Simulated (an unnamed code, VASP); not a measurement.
**One calculation of Rh, two programs**

```
CELL_PARAMETERS angstrom
0.00000 1.90155 1.87303
1.90155 0.00000 1.87303
1.90155 1.90155 0.00000
ATOMIC_POSITIONS crystal
Rh 0.00000 0.00000 0.00000
```

Change from the starting cell: strain +0.000 along x and y, -0.015 along z, atoms carried along.

Alike in both runs: task single point; functional r2SCAN; k mesh 22 × 22 × 22; occupations gaussian, width 0.15 eV; no spin polarisation.

|  | VASP | unnamed code |
| --- | --- | --- |
| version | VASP 6.6.1 | unnamed code |
| potentials or method | VASP PAW PBE potentials, release 64 (Rh_pv) | scalar-relativistic, plane waves, PAW |
| plane-wave cutoff (eV) | 520 | 500 |
| valence electrons in the cell | 15 | 17 |

|  | VASP | unnamed code | unnamed code less VASP |
| --- | --- | --- | --- |
| gap on the k mesh at the Fermi level (eV) | none | none | - |
| pressure (GPa) | 5.1 | 3.8 | -1.30 |
| traceless stress, the component that is largest in VASP (GPa) | 2.55 | 2.53 | -0.014 |

VASP's potentials were made for PBE, not for r2SCAN. A gap of «none» marks a metal or a gap that the smearing closes. VASP's potentials hold 15 valence electrons a cell and the unnamed code's 17, so a difference there can come from the potentials and not from the codes.

How long it took:

|  | VASP | unnamed code |
| --- | --- | --- |
| wall time | not given | 18 s |
| run on | 1 core | 1 thread |
| processor | Intel Xeon 6975P-C (Granite Rapids) | Intel Xeon at 2.7 GHz |
| launch command | `mpirun -np 1 vasp_std > vasp.out` | `dft run input.yaml --threads 1 --pin off --max-ram 2560MiB --backend cpu --events-out ev --progress --plain --runs-dir out` |

Each run was timed once on a host shared with other jobs, which can slow it. A run may also have computed things that aren't shown. The unnamed code was a development build.
